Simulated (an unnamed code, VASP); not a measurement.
## TiC3: VASP beside the unnamed code

```xyz
8
Lattice="4.0598 0.0000 0.0000 0.0000 4.0598 0.0000 0.0000 0.0000 4.0598" Properties=species:S:1:pos:R:3 pbc="T T T"
Ti    0.0000    0.0000    0.0000
Ti    2.0299    2.0299    2.0299
C     1.0150    0.0000    2.0299
C     3.0449    0.0000    2.0299
C     0.0000    2.0299    1.0150
C     0.0000    2.0299    3.0449
C     2.0299    3.0449    0.0000
C     2.0299    1.0150    0.0000
```

Change from the starting cell: species swapped into the SnMo3 type (Pm-3n, No. 223).

Alike in both runs: functional PBE; k mesh 4 × 4 × 4; occupations gaussian, width 0.2 eV; no spin polarisation.

The unnamed code relaxed the structure, and its values are those at the end. VASP's run is a single point on that final structure, the one shown.

|  | VASP | unnamed code |
| --- | --- | --- |
| version | VASP 6.6.1 | unnamed code |
| potentials or method | VASP PAW PBE potentials, release 64 (Ti_sv, C) | scalar-relativistic, plane waves, PAW |
| plane-wave cutoff (eV) | 600 | 420 |
| valence electrons in the cell | 48 | 48 |

```csv
,VASP,unnamed code,unnamed code less VASP
gap on the k mesh at the Fermi level (eV),none,none,-
pressure (GPa),-0.3,-0.4,-0.08
```

A gap of «none» marks a metal or a gap that the smearing closes.

The k mesh is coarse, so the values compare programs but aren't converged.

How long it took:

|  | VASP | unnamed code |
| --- | --- | --- |
| wall time | not given | 3.2 s |
| run on | 1 core | 1 thread |
| processor | Intel Xeon 8259CL | AMD EPYC 9R45 (Zen 5) |
| launch command | `mpirun -np 1 vasp_std > vasp.out` | `dft run input.yaml --threads 1 --pin off --max-ram 2560MiB --backend cpu --events-out ev --progress --plain --runs-dir out` |

Each time is that of a single run on a host shared with other jobs, which can slow it. The unnamed code's time covers its whole relaxation, of 5 steps. The unnamed code was a development build.
